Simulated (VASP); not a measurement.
Write the native input for VASP 6.6.1 that does the following.

- Task: dielectric tensor
- Functional: r2SCAN
- Potentials or basis: VASP PAW PBE potentials, release 64 (Hf_pv, O)
- Cutoff: 520 eV
- k mesh: 8 × 8 × 8
- Occupations: gaussian, width 0.01 eV
- Spin: no spin polarisation
- Dipole correction: no
- Further INCAR settings: ALGO = Normal; EDIFF = 1e-08

The structure of HfO2 lies in POSCAR:

```
HfO2
1.0
    0.0000000000      2.6303496121      2.6303496121
    2.6303496121      0.0000000000      2.6303496121
    2.6303496121      2.6303496121      0.0000000000
Hf O
1 2
Direct
    0.0000000000      0.0000000000      0.0000000000
    0.2500000000      0.2500000000      0.2500000000
    0.7500000000      0.7500000000      0.7500000000
```

This cell differs from its parent crystal: strain +4.0%.

The input as run:

INCAR

```
ALGO = Normal
EDIFF = 1E-8
ENCUT = 520
ISIF = 2
ISMEAR = 0
LASPH = True
LCALCEPS = True
LCHARG = False
LMIXTAU = True
LREAL = False
LWAVE = False
METAGGA = R2SCAN
NELM = 80
PREC = Accurate
SIGMA = 0.01
```

KPOINTS

```
k-points
0
Gamma
  8 8 8
```

Potentials or basis: VASP PAW PBE potentials, release 64 (Hf_pv, O).

Launch:

```console
$ cat potpaw_PBE.64/Hf_pv/POTCAR potpaw_PBE.64/O/POTCAR > POTCAR
$ mpirun -np 1 vasp_std > vasp.out
```

Results of the run:

```json
{
  "Band gap on the k mesh": "3.96 eV",
  "Electronic dielectric tensor (diagonal)": "4.98",
  "Born charges (mean of the diagonal)": "Hf +5.44; O -2.72 e"
}
```

Caveat: the cell differs from its parent crystal (strain +4.0%); spin-orbit coupling is left out, which moves the levels of the heavy elements.

Run time: 76 min on 1 thread of Intel(R) Xeon(R) Platinum 8259CL CPU @ 2.50GHz (Skylake/Cascade Lake) (shared host), peak memory 0.46 GiB.
